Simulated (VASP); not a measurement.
Wanted: the native input for a VASP 6.6.1 run.

```yaml
Task: single point
Functional: PBEsol
Potentials_or_basis: VASP PAW PBE potentials, release 64 (Mn_pv, O)
Cutoff: 520 eV
k_mesh: 5 × 5 × 8
Occupations: fermi-dirac, width 0.0121 eV
Spin: collinear spin, ferromagnetic start
Starting_moments: "[3.0, 3.0, 0.0, 0.0, 0.0, 0.0] μB"
Dipole_correction: no
k_mesh_for_the_DOS: 8 × 8 × 12
Occupations_for_the_DOS: tetrahedron
Further_INCAR_settings: ALGO = Normal; EDIFF = 1e-06
```

Crystal: MnO2.

```
CELL_PARAMETERS angstrom
4.44256 0.00000 0.00000
0.00000 4.44256 0.00000
0.00000 0.00000 2.92033
ATOMIC_POSITIONS crystal
Mn 0.00000 0.00000 0.00000
Mn 0.50000 0.50000 0.50000
O 0.30400 0.30400 0.00000
O 0.69600 0.69600 0.00000
O 0.80400 0.19600 0.50000
O 0.19600 0.80400 0.50000
```

These files were run (other wordings do the same):

POSCAR

```
MnO2
1.0
    4.4425612600      0.0000000000      0.0000000000
    0.0000000000      4.4425612600      0.0000000000
    0.0000000000      0.0000000000      2.9203250900
Mn O
2 4
Direct
    0.0000000000      0.0000000000      0.0000000000
    0.5000000000      0.5000000000      0.5000000000
    0.3040000000      0.3040000000      0.0000000000
    0.6960000000      0.6960000000      0.0000000000
    0.8040000000      0.1960000000      0.5000000000
    0.1960000000      0.8040000000      0.5000000000
```

INCAR.step1

```
SYSTEM = MnO2
PREC = Accurate
ENCUT = 520
EDIFF = 1E-6
ISMEAR = -1
SIGMA = 0.0121
LREAL = .FALSE.
LASPH = .TRUE.
NELM = 200
ALGO = Normal
ISIF = 2
LWAVE = .FALSE.
LCHARG = .TRUE.
ISPIN = 2
MAGMOM = 3 3 0 0 0 0
LMAXMIX = 4
GGA = PS
NBANDS = 38
GGA_COMPAT = .FALSE.
NEDOS = 2001
LORBIT = 11
```

KPOINTS.step1

```
regular mesh
0
G
  5 5 8
  0 0 0
```

INCAR.step2

```
SYSTEM = MnO2
PREC = Accurate
ENCUT = 520
EDIFF = 1E-6
ISMEAR = -5
SIGMA = 0.0121
LREAL = .FALSE.
LASPH = .TRUE.
NELM = 200
ALGO = Normal
ISIF = 2
LWAVE = .FALSE.
LCHARG = .FALSE.
ISPIN = 2
MAGMOM = 3 3 0 0 0 0
LORBIT = 11
LMAXMIX = 4
GGA = PS
NEDOS = 1001
ICHARG = 11
GGA_COMPAT = .FALSE.
```

KPOINTS.step2

```
regular mesh
0
G
  8 8 12
  0 0 0
```

Potentials or basis: VASP PAW PBE potentials, release 64 (Mn_pv, O).

The run is started by

```bash
$ cat potpaw_PBE.64/Mn_pv/POTCAR potpaw_PBE.64/O/POTCAR > POTCAR
$ cp INCAR.step1 INCAR
$ cp KPOINTS.step1 KPOINTS
$ mpirun -np 1 vasp_std > vasp.out
$ cp INCAR.step2 INCAR
$ cp KPOINTS.step2 KPOINTS
$ mpirun -np 1 vasp_std > vasp.out
```

It gave:

```
Net moment                                            : 6.00 μB per cell
Site moments                                          : Mn +2.73; O +0.08 μB
Valence electrons inside the program's atomic spheres : Mn 11.65; O 4.99
```

Caveat: the run started ferromagnetic, and an antiferromagnetic order may lie lower in energy.

It took 7 min on 1 thread of Oxide Virtual Turin-like Processor, on a shared host, peak memory 0.35 GiB.
